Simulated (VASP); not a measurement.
Write the native input for VASP 6.6.1 that does the following.

```yaml
Task: single point
Functional: r2SCAN
Potentials_or_basis: VASP PAW PBE potentials, release 64 (Br)
Cutoff: 550 eV
k_mesh: 13 × 13 × 13
Occupations: gaussian, width 0.025 eV
Spin: non-collinear spin, zero start, spin-orbit coupling
Starting_moments: "[[0.0, 0.0, 0.0]] μB"
Dipole_correction: no
Further_INCAR_settings: ALGO = Normal; EDIFF = 1e-06; NBANDS = 18
```

Crystal: Br.

```
CELL_PARAMETERS angstrom
-1.42349 1.42349 3.57752
1.42349 -1.42349 3.57752
1.42349 1.42349 -3.57752
ATOMIC_POSITIONS crystal
Br 0.00000 0.00000 0.00000
```

These files were run (other wordings do the same):

POSCAR

```
Br
1.0
   -1.4234917050      1.4234917050      3.5775173700
    1.4234917050     -1.4234917050      3.5775173700
    1.4234917050      1.4234917050     -3.5775173700
Br
1
Direct
    0.0000000000      0.0000000000      0.0000000000
```

INCAR.step1

```
ALGO = Normal
EDIFF = 1E-5
ENCUT = 550
GGA = PE
GGA_COMPAT = F
ISMEAR = 0
LASPH = T
LCHARG = F
LNONCOLLINEAR = T
LREAL = F
LSORBIT = T
LWAVE = T
MAGMOM = 0 0 0
NBANDS = 18
NELM = 200
PREC = Accurate
SIGMA = 0.025
```

INCAR.step2

```
ALGO = Normal
EDIFF = 1E-6
ENCUT = 550
GGA_COMPAT = F
ISIF = 2
ISMEAR = 0
ISTART = 1
LASPH = T
LCHARG = F
LMIXTAU = T
LNONCOLLINEAR = T
LORBIT = 11
LORBMOM = T
LREAL = F
LSORBIT = T
LWAVE = F
MAGMOM = 0 0 0
METAGGA = R2SCAN
NBANDS = 18
NELM = 200
PREC = Accurate
SIGMA = 0.025
```

KPOINTS

```
k-points
0
Gamma
  13 13 13
```

Potentials or basis: VASP PAW PBE potentials, release 64 (Br).

The run is started by

```bash
$ cat potpaw_PBE.64/Br/POTCAR > POTCAR
$ cp INCAR.step1 INCAR
$ mpirun -np 1 vasp_ncl > vasp.out
$ cp INCAR.step2 INCAR
$ mpirun -np 1 vasp_ncl > vasp.out
```

It gave:

```json
{
  "Pressure": "0.5 GPa",
  "Net moment": "0.00 μB per cell",
  "Valence electrons inside the program's atomic spheres": "Br 4.74"
}
```

Caveat: the PAW data sets were made with another functional, which shifts forces and pressure a little.

Wall time 19 min on 1 thread of Intel(R) Xeon(R) Platinum 8259CL CPU @ 2.50GHz (Skylake/Cascade Lake), on a shared host, peak memory 0.43 GiB.
